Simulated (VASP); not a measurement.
# Sc3Al (Fm-3m) in VASP: relaxation of cell and atoms with PBEsol

Aim: the relaxation of cell and atoms of Sc3Al with PBEsol.

Everything below comes from runs of VASP 6.6.1. Logs are shortened: lines on timing, memory, paths and dates and some standing lists are left out, and cuts for length are marked.

## Step 1: The cell of the first run

The structure is cubic, space group Fm-3m (No. 225). The conventional cell has a = 6.952 Å, b = 6.952 Å, c = 6.952 Å, α = 90.00°, β = 90.00°, γ = 90.00°. Within 4.0 Å of Al (site symmetry m-3m) lie 14 Sc at 3.01 to 3.48 Å. Sc (site symmetry m-3m) has 8 Sc at 3.01 Å and 6 Al at 3.48 Å within 4.0 Å. Sc (site symmetry -43m) has 4 Al at 3.01 Å and 10 Sc at 3.01 to 3.48 Å within 4.0 Å.

## Step 2: Relaxation of cell and atoms, PBEsol

Input file INCAR:

```
SYSTEM = Sc3Al
PREC = Accurate
ENCUT = 500
EDIFF = 1E-7
ISMEAR = 1
SIGMA = 0.1
LREAL = .False.
LASPH = .True.
NELM = 120
ALGO = Normal
ISIF = 3
LWAVE = .False.
LCHARG = .False.
GGA = PS
IBRION = 2
NSW = 50
EDIFFG = -0.01
GGA_COMPAT = .False.
NELMIN = 4
```

Input file KPOINTS:

```
Automatic mesh
0
Gamma
  6 6 6
  0 0 0
```

Input file POSCAR:

```
Sc3Al
1.0
    0.0000000000      3.4757639702      3.4757639702
    3.4757639702      0.0000000000      3.4757639702
    3.4757639702      3.4757639702      0.0000000000
Al Sc
1 3
Direct
    0.0000000000      0.0000000000      0.0000000000
    0.5000000000      0.5000000000      0.5000000000
    0.2500000000      0.2500000000      0.2500000000
    0.7500000000      0.7500000000      0.7500000000
```

Potentials or basis: VASP PAW PBE potentials, release 64 (Al, Sc_sv).

Command:

```
$ cat potpaw_PBE.64/Al/POTCAR potpaw_PBE.64/Sc_sv/POTCAR > POTCAR
$ mpirun -np 1 vasp_std > vasp.out
```

OUTCAR:

```text
SYSTEM = Sc3Al
   PREC = Accurate
   ENCUT = 500
   EDIFF = 1E-7
   ISMEAR = 1
   LREAL = .False.
   LASPH = .True.
   NELM = 120
   ISIF = 3
   GGA = PS
   IBRION = 2
   NSW = 50
   EDIFFG = -0.01
   NELMIN = 4

 ion  position               nearest neighbor table
   1  0.000  0.000  0.000-   4 3.01   4 3.01   4 3.01   3 3.01   4 3.01   3 3.01   3 3.01   3 3.01

   2  0.500  0.500  0.500-   3 3.01   3 3.01   3 3.01   3 3.01   4 3.01   4 3.01   4 3.01   4 3.01

   3  0.250  0.250  0.250-   1 3.01   1 3.01   1 3.01   1 3.01   2 3.01   2 3.01   2 3.01   2 3.01

   4  0.750  0.750  0.750-   2 3.01   2 3.01   2 3.01   1 3.01   2 3.01   1 3.01   1 3.01   1 3.01

  LATTYP: Found a face centered cubic cell.
 ALAT       =     6.9515279404

  Lattice vectors:

 A1 = (   0.0000000000,   3.4757639702,   3.4757639702)
 A2 = (   3.4757639702,   0.0000000000,   3.4757639702)
 A3 = (   3.4757639702,   3.4757639702,   0.0000000000)

Analysis of symmetry for initial positions (statically):
=====================================================================
 Subroutine PRICEL returns:
 Original cell was already a primitive cell.

 Routine SETGRP: Setting up the symmetry group for a
 face centered cubic supercell.

 Subroutine GETGRP returns: Found 48 space group operations
 (whereof 48 operations were pure point group operations)
 out of a pool of 48 trial point group operations.

The static configuration has the point symmetry O_h .

Analysis of symmetry for dynamics (positions and initial velocities):
=====================================================================
 Subroutine PRICEL returns:
 Original cell was already a primitive cell.

 Routine SETGRP: Setting up the symmetry group for a
 face centered cubic supercell.

 Subroutine GETGRP returns: Found 48 space group operations
 (whereof 48 operations were pure point group operations)
 out of a pool of 48 trial point group operations.

The dynamic configuration has the point symmetry O_h .

 Subroutine INISYM returns: Found 48 space group operations
 (whereof 48 operations are pure point group operations),
 and found     1 'primitive' translations

----------------------------------------------------------------------------------------

                                     Primitive cell

  volume of cell :      83.9810

  direct lattice vectors                    reciprocal lattice vectors
     0.000000000  3.475763970  3.475763970    -0.143853266  0.143853266  0.143853266
     3.475763970  0.000000000  3.475763970     0.143853266 -0.143853266  0.143853266
     3.475763970  3.475763970  0.000000000     0.143853266  0.143853266 -0.143853266

  length of vectors
     4.915472546  4.915472546  4.915472546     0.249161166  0.249161166  0.249161166

  position of ions in fractional coordinates (direct lattice)
     0.000000000  0.000000000  0.000000000
     0.500000000  0.500000000  0.500000000
     0.250000000  0.250000000  0.250000000
     0.750000000  0.750000000  0.750000000

  ion indices of the primitive-cell ions
   primitive index   ion index
                 1           1
                 2           2
                 3           3
                 4           4

----------------------------------------------------------------------------------------

 KPOINTS: Automatic mesh

Automatic generation of k-mesh.
 Grid dimensions read from file:
 generate k-points for:    6    6    6

 Generating k-lattice:

  Cartesian coordinates                     Fractional coordinates (reciprocal lattice)
    -0.023975544  0.023975544  0.023975544     0.166666667  0.000000000  0.000000000
     0.023975544 -0.023975544  0.023975544     0.000000000  0.166666667  0.000000000
     0.023975544  0.023975544 -0.023975544     0.000000000  0.000000000  0.166666667

  Length of vectors
     0.041526861  0.041526861  0.041526861

  Shift w.r.t. Gamma in fractional coordinates (k-lattice)
     0.000000000  0.000000000  0.000000000

 Subroutine IBZKPT returns following result:
 ===========================================

 Found     16 irreducible k-points:

 Following reciprocal coordinates:
            Coordinates               Weight
  0.000000  0.000000  0.000000      1.000000
  0.166667  0.000000  0.000000      8.000000
  0.333333  0.000000  0.000000      8.000000
  0.500000  0.000000  0.000000      4.000000
  0.166667  0.166667  0.000000      6.000000
  0.333333  0.166667  0.000000     24.000000
[... 8 lines left out ...]
 -0.333333  0.333333  0.166667     24.000000
 -0.333333  0.500000  0.166667     12.000000
   k-points           NKPTS =     16   k-points in BZ     NKDIM =     16   number of bands    NBANDS=     22
   number of dos      NEDOS =    301   number of ions     NIONS =      4
   total plane-waves  NPLWV =  46656
   dimension x,y,z NGX =    36 NGY =   36 NGZ =   36
   dimension x,y,z NGXF=    72 NGYF=   72 NGZF=   72
   ions per type =               1   3
   NGX,Y,Z   is equivalent  to a cutoff of  12.18, 12.18, 12.18 a.u.
   NGXF,Y,Z  is equivalent  to a cutoff of  24.35, 24.35, 24.35 a.u.
 SYSTEM =  Sc3Al
   PREC   = accura    normal or accurate (medium, high low for compatibility)
   ISTART =      0    job   : 0-new  1-cont  2-samecut
   ICHARG =      2    charge: 1-file 2-atom 10-const
   ISPIN  =      1    spin polarized calculation?
   LNONCOLLINEAR =      F non collinear calculations
   LSORBIT =      F    spin-orbit coupling
   LASPH  =      T    aspherical Exc in radial PAW
   ENCUT  =  500.0 eV  36.75 Ry    6.06 a.u.   8.96  8.96  8.96*2*pi/ulx,y,z
   NELM   =    120;   NELMIN=  4; NELMDL= -5     # of ELM steps
   EDIFF  = 0.1E-06   stopping-criterion for ELM
   LREAL  =      F    real-space projection
   EDIFFG = -.1E-01   stopping-criterion for IOM
   NSW    =     50    number of steps for IOM
   IBRION =      2    ionic relax: 0-MD 1-quasi-New 2-CG
   NFREE  =      1    steps in history (QN), initial steepest desc. (CG)
   ISIF   =      3    stress and relaxation
   ISYM   =      2    0-nonsym 1-usesym 2-fastsym
   POTIM  = 0.5000    time-step for ionic-motion
   TEBEG  =    0.0;   TEEND  =   0.0 temperature during run
   PSTRESS=    0.0 pullay stress
   NELECT =      36.0000    total number of electrons
   NUPDOWN=      -1.0000    fix difference up-down
   EMIN   =  10.00;   EMAX   =-10.00  energy-range for DOS
   EFERMI =   0.00;   METHOD = LEGACY
   ISMEAR =     1;   SIGMA  =   0.10  broadening in eV -4-tet -1-fermi 0-gaus
   EFERMI_NEDOS =   21; number of points for ismear=-14 and -15
   IALGO  =     38    algorithm
   IMIX   =      4    mixing-type and parameters
     AMIX     =   0.40;   BMIX     =  1.00
     AMIX_MAG =   1.60;   BMIX_MAG =  1.00
  volume/ion in A,a.u.               =      21.00       141.68
  Fermi-wavevector in a.u.,A,eV,Ry     =   1.234380  2.332639 20.731101  1.523693
  Thomas-Fermi vector in A             =   2.369072
   LORBIT       =      0    0 simple, 1 ext, 2 COOP (PROOUT), +10 PAW based schemes
   GGA     = PS    functional components
   LHFCALC =     F    Hartree Fock is set to
   AEXX    =    0.0000 exact exchange contribution
   IVDW    =     0    specifies the selected vdW correction
   LEPSILON=     F    determine dielectric tensor
   LRPA    =     F    only Hartree local field effects (RPA)
 conjugate gradient relaxation of ions
 non-spin polarized calculation
 Methfessel and Paxton  Order N= 1 SIGMA  =   0.10
  energy-cutoff  :      500.00
  volume of cell :       83.98
 maximum number of plane-waves:      2158
   NGX = 17   NGY = 17   NGZ = 17

 number of electron      36.0000003 magnetization

 Free energy of the ion-electron system (eV)
  ---------------------------------------------------
  ext. energy  EPLUGINS =         0.00000000
  ---------------------------------------------------
  free energy    TOTEN  =       -24.53456951 eV

  energy without entropy =      -24.53286392  energy(sigma->0) =      -24.53400098

 E-fermi :   4.9229     XC(G=0): -10.3546

 val. band max:        4.9181377908   @ k =   0.1667   0.0000   0.0000
 cond. band min:       4.9432078416   @ k =  -0.3333   0.3333   0.0000
 fundamental gap:      0.0250700508
 Fermi energy:         4.9229306521

 k-point     1 :       0.0000    0.0000    0.0000
  band No.  band energies     occupation
      1     -44.4325      2.00000
      2     -44.1914      2.00000
      3     -44.1890      2.00000
      4     -23.2457      2.00000
      5     -23.2457      2.00000
      6     -23.2457      2.00000
[... 14 lines left out ...]
     21       5.1449     -0.00738
     22       7.6375      0.00000

 k-point     2 :       0.1667    0.0000    0.0000
  band No.  band energies     occupation
      1     -44.4279      2.00000
      2     -44.1942      2.00000
      3     -44.1908      2.00000
      4     -23.2576      2.00000
      5     -23.2576      2.00000
      6     -23.2561      2.00000
[... 14 lines left out ...]
     21       5.1143     -0.02093
     22       7.2338      0.00000

 k-point     3 :       0.3333    0.0000    0.0000
  band No.  band energies     occupation
      1     -44.4182      2.00000
      2     -44.2002      2.00000
      3     -44.1947      2.00000
      4     -23.2784      2.00000
      5     -23.2784      2.00000
      6     -23.2604      2.00000
[... 14 lines left out ...]
     21       5.1063     -0.02633
     22       6.5196     -0.00000
[... 276 lines left out ...]
 k-point    15 :      -0.3333    0.3333    0.1667
  band No.  band energies     occupation
      1     -44.4081      2.00000
      2     -44.2034      2.00000
      3     -44.2017      2.00000
      4     -23.3297      2.00000
      5     -23.2700      2.00000
      6     -23.2631      2.00000
[... 14 lines left out ...]
     21       5.7211     -0.00000
     22       6.1019     -0.00000

 k-point    16 :      -0.3333    0.5000    0.1667
  band No.  band energies     occupation
      1     -44.4064      2.00000
      2     -44.2059      2.00000
      3     -44.2010      2.00000
      4     -23.3432      2.00000
      5     -23.3025      2.00000
      6     -23.2196      2.00000
[... 14 lines left out ...]
     21       5.8317     -0.00000
     22       5.9612     -0.00000

------------------------ aborting loop because EDIFF is reached ----------------------------------------

  FORCE on cell =-STRESS in cart. coord.  units (eV):
  Direction    XX          YY          ZZ          XY          YZ          ZX
  --------------------------------------------------------------------------------------
  -------------------------------------------------------------------------------------
  Total        0.0331586      0.0331586      0.0331586     -0.0000000      0.0000000      0.0000000
  in kB        0.6325958      0.6325958      0.6325958     -0.0000000      0.0000000      0.0000000
  external PRESSURE =       0.6325958 kB  Pullay stress =       0.0000000 kB

 VOLUME and BASIS-vectors are now :
 -----------------------------------------------------------------------------
  energy-cutoff  :      500.00
  volume of cell :       83.98
      direct lattice vectors                 reciprocal lattice vectors
     0.000000000  3.475763970  3.475763970    -0.143853266  0.143853266  0.143853266
     3.475763970  0.000000000  3.475763970     0.143853266 -0.143853266  0.143853266
     3.475763970  3.475763970  0.000000000     0.143853266  0.143853266 -0.143853266

 POSITION                                       TOTAL-FORCE (eV/Angst)
 -----------------------------------------------------------------------------------
      0.00000      0.00000      0.00000        -0.000000      0.000000     -0.000000
      3.47576      3.47576      3.47576        -0.000000      0.000000     -0.000000
      1.73788      1.73788      1.73788         0.000000      0.000000     -0.000000
      5.21365      5.21365      5.21365         0.000000     -0.000000      0.000000
 -----------------------------------------------------------------------------------
    total drift:                                0.000000      0.000000      0.000000

  FREE ENERGIE OF THE ION-ELECTRON SYSTEM (eV)
  ---------------------------------------------------
  free  energy   TOTEN  =       -24.5345695057 eV

  energy  without entropy=      -24.5328639154  energy(sigma->0) =      -24.53400098

 reached required accuracy - stopping structural energy minimisation
```

Wall time 40 s (1 thread of Intel Xeon (Emerald Rapids), shared host); peak memory 0.21 GiB.

Results:

```
Free energy             : -24.5346 eV
Pressure after relaxing : 0.1 GPa
Band gap on the k mesh  : zero (bands 18 and 19 overlap by 0.41 eV)
```

Final structure:
```cif
data_structure
_symmetry_space_group_name_H-M 'P 1'
_symmetry_Int_Tables_number 1
_cell_length_a 4.9155
_cell_length_b 4.9155
_cell_length_c 4.9155
_cell_angle_alpha 60.000
_cell_angle_beta 60.000
_cell_angle_gamma 60.000
_cell_volume 83.98
loop_
_atom_site_label
_atom_site_type_symbol
_atom_site_fract_x
_atom_site_fract_y
_atom_site_fract_z
_atom_site_occupancy
Al1 Al 0.00000 0.00000 0.00000 1
Sc1 Sc 0.50000 0.50000 0.50000 1
Sc2 Sc 0.25000 0.25000 0.25000 1
Sc3 Sc 0.75000 0.75000 0.75000 1
```

Caveat: the relaxation stopped at its first step, so nothing moved; the PAW data sets were made with another functional, which shifts forces and pressure a little.

The gap in the log of VASP goes by the Fermi energy; the results here count the filled bands.